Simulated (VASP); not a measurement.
Here is a VASP 6.6.1 calculation.

File INCAR:

```
SYSTEM = Co
  PREC = Accurate
  ENCUT = 520
  EDIFF = 1E-7
  ISMEAR = -1
  SIGMA = 0.1
  LREAL = .False.
  LASPH = .True.
  NELM = 100
  ALGO = Normal
  ISIF = 2
  LWAVE = .False.
  LCHARG = .False.
  GGA = PE
  ISYM = 0
  NBANDS = 16
```

Contents of KPOINTS:

```
Automatic mesh
0
Gamma
  13 8 11
  0 0 0
```

POSCAR

```
Co
1.0
    0.0000000000     -1.7865000000     -1.7865000000
   -3.5730000000     -1.7865000000     -1.7865000000
    0.0000000000      1.7865000000     -1.7865000000
Co
2
Direct
    0.0000000000      0.0000000000      0.0000000000
    0.0000000000      0.5000000000      0.5000000000
```

Potentials or basis: VASP PAW PBE potentials, release 64 (Co).

Command:

```console
$ cat potpaw_PBE.64/Co/POTCAR > POTCAR
$ mpirun -np 1 vasp_std > vasp.out
```

(1) Predict the band gap on the k mesh.

(2) Predict the pressure.

Answers

(1) zero (bands 9 and 10 overlap by 1.18 eV).

(2) -19.7 GPa.

Caveat: the cell stands under tension; the run has no spin polarisation.

Cost: the PBE single point behind this (2 atoms in its input) took 3.7 min on one MPI rank of AMD EPYC 7R43 (Zen 3). The host was shared with other jobs.
